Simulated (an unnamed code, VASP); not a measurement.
## Two plane-wave programs on CuO

The input INCAR:

```
SYSTEM = CuO
PREC = Accurate
ENCUT = 600
EDIFF = 1E-6
ISMEAR = -1
SIGMA = 0.08
LREAL = .False.
LASPH = .True.
NELM = 60
ALGO = Normal
ISIF = 3
LWAVE = .False.
LCHARG = .False.
GGA = PE
IBRION = 2
NSW = 100
EDIFFG = -0.005
```

File KPOINTS:

```
regular mesh
0
Gamma
  12 12 12
  0 0 0
```

POSCAR

```
CuO
1.0
    2.8125000000      0.0000000000      0.0000000000
    0.0000000000      2.8125000000      0.0000000000
    0.0000000000      0.0000000000      2.8125000000
Cu O
1 1
Direct
    0.0000000000      0.0000000000      0.0000000000
    0.5000000000      0.5000000000      0.5000000000
```

Input for the unnamed code:

```yaml
crystal:
  lattice:
    - [2.8125, 0.0, 0.0]
    - [0.0, 2.8125, 0.0]
    - [0.0, 0.0, 2.8125]
  atoms:
    - { symbol: Cu, position: [0.0, 0.0, 0.0] }
    - { symbol: O, position: [0.5, 0.5, 0.5] }
kpoints:
  mp_grid: { grid: [12, 12, 12] }
scf:
  occupations: { method: fermi_dirac, width: 0.08 }
hamiltonian:
  xc: pbe
  pseudopotentials: { kind: paw }
output:
  forces: true
  stress: true
relax:
  f_tol: 0.005
  max_steps: 80
  cell: {}
```

Alike in both runs: task relaxation of cell and atoms; functional PBE; k mesh 12 × 12 × 12; occupations fermi-dirac, width 0.08 eV; no spin polarisation.

|  | VASP | unnamed code |
| --- | --- | --- |
| version | VASP 6.6.1 | unnamed code |
| potentials or method | VASP PAW PBE potentials, release 64 (Cu, O) | PAW with the unnamed code's default frozen-core files, scalar-relativistic |
| plane-wave cutoff (eV) | 600 | 420 |
| valence electrons in the cell | 17 | 25 |

```tsv
	VASP	unnamed code	unnamed code less VASP
relaxed volume (Å³/atom)	9.19	9.17	-0.019
relaxed cell length with the largest relative difference (Å)	2.639	2.637	-0.0018
```

VASP's potentials hold 17 valence electrons a cell and the unnamed code's 25, so a difference there can come from the potentials and not from the codes.

Noted on VASP's run: the volume moved by over 15 %.

Time and hardware:

- unnamed code: 11 s of wall time on 1 thread of an Arm Neoverse V2, started by `dft run input.yaml --threads 1 --pin off --max-ram 2048MiB --backend cpu --events-out ev --progress --plain --runs-dir out`.

Each time is that of a single run on a shared host, so it is rough. The unnamed code's time covers its whole relaxation, of 8 steps. The unnamed code was a development build. These times show the scale of the cost.
